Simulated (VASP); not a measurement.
# K (P6_3/mmc) in VASP: relaxation of cell and atoms with PBEsol

Aim: the relaxation of cell and atoms of K with PBEsol.

All numbers are computed with VASP 6.6.1; they aren't measurements. Logs are shortened: lines on timing, memory, paths and dates and some standing lists are left out, and cuts for length are marked.

**1. The cell of the first run**

Symmetry: P6_3/mmc, No. 194, hexagonal system. Conventional cell: a = 4.762 Å, b = 4.762 Å, c = 7.830 Å, α = 90.00°, β = 90.00°, γ = 120.00°.

This isn't the form of K at room conditions, which is bcc.

**2. Relaxation of cell and atoms, PBEsol**

INCAR reads:

```
  ALGO = Fast
  EDIFF = 1E-6
  EDIFFG = -0.005
  ENCUT = 600
  GGA = PS
  IBRION = 2
  ISIF = 3
  ISMEAR = 0
  LASPH = True
  LCHARG = False
  LREAL = False
  LWAVE = False
  NELM = 100
  NSW = 100
  PREC = Accurate
  SIGMA = 0.1
```

KPOINTS reads:

```
k-points
0
Gamma
  12 12 6
```

POSCAR reads:

```
K
1.0
    4.7623960204      0.0000000000      0.0000000000
   -2.3811980102      4.1243559365      0.0000000000
    0.0000000000      0.0000000000      7.8299713200
K
2
Direct
    0.3333333300      0.6666666700      0.2500000000
    0.6666666700      0.3333333300      0.7500000000
```

Potentials or basis: VASP PAW PBE potentials, release 64 (K_sv).

Command:

```console
cat potpaw_PBE.64/K_sv/POTCAR > POTCAR
mpirun -np 1 vasp_std > vasp.out
```

OUTCAR:

```text
EDIFF = 1E-6
   EDIFFG = -0.005
   ENCUT = 600
   GGA = PS
   IBRION = 2
   ISIF = 3
   ISMEAR = 0
   LASPH = True
   LREAL = False
   NELM = 100
   NSW = 100
   PREC = Accurate

 ion  position               nearest neighbor table
   1  0.333  0.667  0.250-
   2  0.667  0.333  0.750-

  LATTYP: Found a hexagonal cell.
 ALAT       =     4.7623960204
 C/A-ratio  =     1.6441243623

  Lattice vectors:

 A1 = (   4.7623960204,   0.0000000000,   0.0000000000)
 A2 = (  -2.3811980102,   4.1243559365,   0.0000000000)
 A3 = (   0.0000000000,   0.0000000000,   7.8299713200)

Analysis of symmetry for initial positions (statically):
=====================================================================
 Subroutine PRICEL returns:
 Original cell was already a primitive cell.

 Routine SETGRP: Setting up the symmetry group for a
 hexagonal supercell.

 Subroutine GETGRP returns: Found 24 space group operations
 (whereof 12 operations were pure point group operations)
 out of a pool of 24 trial point group operations.

The static configuration has the point symmetry D_3d.
 The point group associated with its full space group is D_6h.

Analysis of symmetry for dynamics (positions and initial velocities):
=====================================================================
 Subroutine PRICEL returns:
 Original cell was already a primitive cell.

 Routine SETGRP: Setting up the symmetry group for a
 hexagonal supercell.

 Subroutine GETGRP returns: Found 24 space group operations
 (whereof 12 operations were pure point group operations)
 out of a pool of 24 trial point group operations.

The dynamic configuration has the point symmetry D_3d.
 The point group associated with its full space group is D_6h.

 Subroutine INISYM returns: Found 24 space group operations
 (whereof 12 operations are pure point group operations),
 and found     1 'primitive' translations

----------------------------------------------------------------------------------------

                                     Primitive cell

  volume of cell :     153.7949

  direct lattice vectors                    reciprocal lattice vectors
     4.762396020  0.000000000  0.000000000     0.209978338  0.121231050  0.000000000
    -2.381198010  4.124355936  0.000000000     0.000000000  0.242462100  0.000000000
     0.000000000  0.000000000  7.829971320     0.000000000  0.000000000  0.127714389

  length of vectors
     4.762396020  4.762396020  7.829971320     0.242462100  0.242462100  0.127714389

  position of ions in fractional coordinates (direct lattice)
     0.333333330  0.666666670  0.250000000
     0.666666670  0.333333330  0.750000000

  ion indices of the primitive-cell ions
   primitive index   ion index
                 1           1
                 2           2

----------------------------------------------------------------------------------------

 KPOINTS: k-points

Automatic generation of k-mesh.
 Grid dimensions read from file:
 generate k-points for:   12   12    6

 Generating k-lattice:

  Cartesian coordinates                     Fractional coordinates (reciprocal lattice)
     0.017498195  0.010102587  0.000000000     0.083333333  0.000000000  0.000000000
     0.000000000  0.020205175  0.000000000     0.000000000  0.083333333  0.000000000
     0.000000000  0.000000000  0.021285731     0.000000000  0.000000000  0.166666667

  Length of vectors
     0.020205175  0.020205175  0.021285731

  Shift w.r.t. Gamma in fractional coordinates (k-lattice)
     0.000000000  0.000000000  0.000000000

 Subroutine IBZKPT returns following result:
 ===========================================

 Found     76 irreducible k-points:

 Following reciprocal coordinates:
            Coordinates               Weight
  0.000000  0.000000  0.000000      1.000000
  0.083333  0.000000  0.000000      6.000000
  0.166667 -0.000000  0.000000      6.000000
  0.250000  0.000000  0.000000      6.000000
  0.333333 -0.000000  0.000000      6.000000
  0.416667  0.000000  0.000000      6.000000
[... 16 lines left out ...]
  0.250000  0.000000  0.166667     12.000000
  0.333333 -0.000000  0.166667     12.000000
 [... further k-points ...]
   k-points           NKPTS =     76   k-points in BZ     NKDIM =     76   number of bands    NBANDS=     13
   number of dos      NEDOS =    301   number of ions     NIONS =      2
   total plane-waves  NPLWV = 102400
   dimension x,y,z NGX =    40 NGY =   40 NGZ =   64
   dimension x,y,z NGXF=    80 NGYF=   80 NGZF=  128
   ions per type =               2
   NGX,Y,Z   is equivalent  to a cutoff of  13.96, 13.96, 13.59 a.u.
   NGXF,Y,Z  is equivalent  to a cutoff of  27.93, 27.93, 27.18 a.u.
 SYSTEM =  unknown system
   PREC   = accura    normal or accurate (medium, high low for compatibility)
   ISTART =      0    job   : 0-new  1-cont  2-samecut
   ICHARG =      2    charge: 1-file 2-atom 10-const
   ISPIN  =      1    spin polarized calculation?
   LNONCOLLINEAR =      F non collinear calculations
   LSORBIT =      F    spin-orbit coupling
   LASPH  =      T    aspherical Exc in radial PAW
   ENCUT  =  600.0 eV  44.10 Ry    6.64 a.u.   9.51  9.51 15.64*2*pi/ulx,y,z
   NELM   =    100;   NELMIN=  2; NELMDL= -5     # of ELM steps
   EDIFF  = 0.1E-05   stopping-criterion for ELM
   LREAL  =      F    real-space projection
   EDIFFG = -.5E-02   stopping-criterion for IOM
   NSW    =    100    number of steps for IOM
   IBRION =      2    ionic relax: 0-MD 1-quasi-New 2-CG
   NFREE  =      1    steps in history (QN), initial steepest desc. (CG)
   ISIF   =      3    stress and relaxation
   ISYM   =      2    0-nonsym 1-usesym 2-fastsym
   POTIM  = 0.5000    time-step for ionic-motion
   TEBEG  =    0.0;   TEEND  =   0.0 temperature during run
   PSTRESS=    0.0 pullay stress
   NELECT =      18.0000    total number of electrons
   NUPDOWN=      -1.0000    fix difference up-down
   EMIN   =  10.00;   EMAX   =-10.00  energy-range for DOS
   EFERMI =   0.00;   METHOD = LEGACY
   ISMEAR =     0;   SIGMA  =   0.10  broadening in eV -4-tet -1-fermi 0-gaus
   EFERMI_NEDOS =   21; number of points for ismear=-14 and -15
   IALGO  =     68    algorithm
   IMIX   =      4    mixing-type and parameters
     AMIX     =   0.40;   BMIX     =  1.00
     AMIX_MAG =   1.60;   BMIX_MAG =  1.00
  volume/ion in A,a.u.               =      76.90       518.93
  Fermi-wavevector in a.u.,A,eV,Ry     =   0.800790  1.513273  8.724925  0.641264
  Thomas-Fermi vector in A             =   1.908153
   LORBIT       =      0    0 simple, 1 ext, 2 COOP (PROOUT), +10 PAW based schemes
   GGA     = PS    functional components
   LHFCALC =     F    Hartree Fock is set to
   AEXX    =    0.0000 exact exchange contribution
   IVDW    =     0    specifies the selected vdW correction
   LEPSILON=     F    determine dielectric tensor
   LRPA    =     F    only Hartree local field effects (RPA)
 conjugate gradient relaxation of ions
 non-spin polarized calculation
 RMM-DIIS sequential band-by-band and
 Gauss-broadening in eV      SIGMA  =   0.10
  energy-cutoff  :      600.00
  volume of cell :      153.79
 maximum number of plane-waves:      5187
 NGX is ok and might be reduce to    40

--------------------------------------- Ionic step        1  -------------------------------------------

 number of electron      18.0000000 magnetization

 Free energy of the ion-electron system (eV)
  ---------------------------------------------------
  ext. energy  EPLUGINS =         0.00000000
  ---------------------------------------------------
  free energy    TOTEN  =        -2.26297696 eV

  energy without entropy =       -2.25530967  energy(sigma->0) =       -2.25914332

------------------------ aborting loop because EDIFF is reached ----------------------------------------

  FORCE on cell =-STRESS in cart. coord.  units (eV):
  Direction    XX          YY          ZZ          XY          YZ          ZX
  --------------------------------------------------------------------------------------
  -------------------------------------------------------------------------------------
  Total       -0.2291013     -0.2291013     -0.2609263     -0.0000000      0.0000000      0.0000000
  in kB       -2.3866920     -2.3866920     -2.7182327     -0.0000000      0.0000000      0.0000000
  external PRESSURE =      -2.4972056 kB  Pullay stress =       0.0000000 kB

 VOLUME and BASIS-vectors are now :
 -----------------------------------------------------------------------------
  energy-cutoff  :      600.00
  volume of cell :      153.79
      direct lattice vectors                 reciprocal lattice vectors
     4.762396020  0.000000000  0.000000000     0.209978338  0.121231050  0.000000000
    -2.381198010  4.124355936  0.000000000     0.000000000  0.242462100  0.000000000
     0.000000000  0.000000000  7.829971320     0.000000000  0.000000000  0.127714389
[... 181 lines left out ...]
 POSITION                                       TOTAL-FORCE (eV/Angst)
 -----------------------------------------------------------------------------------
     -0.00000      2.68585      1.90582         0.000000     -0.000000      0.000000
      2.32601      1.34292      5.71747        -0.000000      0.000000      0.000000
 -----------------------------------------------------------------------------------
    total drift:                               -0.000005      0.000003     -0.000000

  FREE ENERGIE OF THE ION-ELECTRON SYSTEM (eV)
  ---------------------------------------------------
  free  energy   TOTEN  =        -2.2724851725 eV

  energy  without entropy=       -2.2650038007  energy(sigma->0) =       -2.26874449

--------------------------------------- Ionic step        7  -------------------------------------------

 number of electron      18.0000000 magnetization

 Free energy of the ion-electron system (eV)
  ---------------------------------------------------
  ext. energy  EPLUGINS =         0.00000000
  ---------------------------------------------------
  free energy    TOTEN  =        -2.27250768 eV

  energy without entropy =       -2.26503173  energy(sigma->0) =       -2.26876971

 E-fermi :  -0.1206     XC(G=0):  -5.7751

 val. band max:       -0.1410269705   @ k =   0.4167   0.0833   0.1667
 cond. band min:      -0.1154991787   @ k =   0.3333   0.1667   0.3333
 fundamental gap:      0.0255277919
 Fermi energy:        -0.1206087420

 k-point     1 :       0.0000    0.0000    0.0000
  band No.  band energies     occupation
      1     -32.0679      2.00000
      2     -32.0636      2.00000
      3     -15.6515      2.00000
      4     -15.5870      2.00000
      5     -15.5870      2.00000
      6     -15.5767      2.00000
      7     -15.5767      2.00000
      8     -15.5765      2.00000
      9      -2.3041      2.00000
     10       0.2095      0.00000
     11       0.4514      0.00000
     12       4.0205      0.00000
     13       4.0241      0.00000

 k-point     2 :       0.0833    0.0000    0.0000
  band No.  band energies     occupation
      1     -32.0677      2.00000
      2     -32.0634      2.00000
      3     -15.6498      2.00000
      4     -15.5909      2.00000
      5     -15.5882      2.00000
      6     -15.5807      2.00000
      7     -15.5774      2.00000
      8     -15.5771      2.00000
      9      -2.2294      2.00000
     10       0.2872      0.00000
     11       0.4872      0.00000
[... 339 lines left out ...]
 k-point    24 :       0.3333   -0.0000    0.1667
  band No.  band energies     occupation
      1     -32.0646      2.00000
      2     -32.0624      2.00000
      3     -15.6372      2.00000
      4     -15.6245      2.00000
      5     -15.6184      2.00000
      6     -15.5991      2.00000
      7     -15.5872      2.00000
      8     -15.5856      2.00000
      9      -1.0913      2.00000
     10       0.5316      0.00000
     11       1.5260      0.00000
     12       1.8864      0.00000
     13       2.7539      0.00000

 [... further k-points ...]

------------------------ aborting loop because EDIFF is reached ----------------------------------------

  FORCE on cell =-STRESS in cart. coord.  units (eV):
  Direction    XX          YY          ZZ          XY          YZ          ZX
  --------------------------------------------------------------------------------------
  -------------------------------------------------------------------------------------
  Total        0.0094393      0.0094393     -0.0056323      0.0000000      0.0000000      0.0000000
  in kB        0.1061037      0.1061037     -0.0633106      0.0000000      0.0000000      0.0000000
  external PRESSURE =       0.0496323 kB  Pullay stress =       0.0000000 kB

 VOLUME and BASIS-vectors are now :
 -----------------------------------------------------------------------------
  energy-cutoff  :      600.00
  volume of cell :      142.53
      direct lattice vectors                 reciprocal lattice vectors
     4.648487664  0.000000000  0.000000000     0.215123729  0.124201743  0.000000000
    -2.324243832  4.025708406  0.000000000    -0.000000000  0.248403486  0.000000000
     0.000000000  0.000000000  7.616676411     0.000000000 -0.000000000  0.131290860

 POSITION                                       TOTAL-FORCE (eV/Angst)
 -----------------------------------------------------------------------------------
     -0.00000      2.68381      1.90417         0.000000      0.000000     -0.000000
      2.32424      1.34190      5.71251        -0.000000      0.000000      0.000000
 -----------------------------------------------------------------------------------
    total drift:                               -0.000005      0.000003     -0.000000

  FREE ENERGIE OF THE ION-ELECTRON SYSTEM (eV)
  ---------------------------------------------------
  free  energy   TOTEN  =        -2.2725076815 eV

  energy  without entropy=       -2.2650317294  energy(sigma->0) =       -2.26876971

 reached required accuracy - stopping structural energy minimisation
```

It took 25 min on 1 thread of Intel Xeon 6975P-C (Granite Rapids), shared host; peak memory 0.42 GiB.

What came out:

```
Free energy                           : -2.2725 eV
Relaxed volume                        : 71.27 Å³/atom
Relaxed cell                          : a = 4.648 Å, b = 4.648 Å, c = 7.617 Å, α = 90.00°, β = 90.00°, γ = 120.00°
Space group after relaxing (to 0.1 Å) : P6_3/mmc (No. 194)
Energy gained by relaxing             : 4.8 meV/atom
Ionic steps                           : 7
Pressure after relaxing               : 0.0 GPa
Band gap on the k mesh                : zero (bands 9 and 10 overlap by 2.69 eV)
```

The path:
```csv
step,energy change (eV),largest force (eV/Å),pressure (GPa),volume (Å³)
1,0.0000,0.0000,-0.25,153.79
2,-0.0037,0.0000,-0.20,151.14
3,-0.0094,0.0000,-0.03,143.37
4,-0.0096,0.0000,0.09,142.19
5,-0.0095,0.0000,-0.01,143.08
6,-0.0095,0.0000,-0.01,142.88
7,-0.0095,0.0000,0.00,142.53
```

Final structure:
```
K
1.0
     4.64849    0.00000    0.00000
    -2.32424    4.02571    0.00000
     0.00000    0.00000    7.61668
K
2
Direct
  0.33333 0.66667 0.25000
  0.66667 0.33333 0.75000
```

Caveat: the PAW data sets were made with another functional, which shifts forces and pressure a little.

The gap in the log of VASP goes by the Fermi energy; the results here count the filled bands.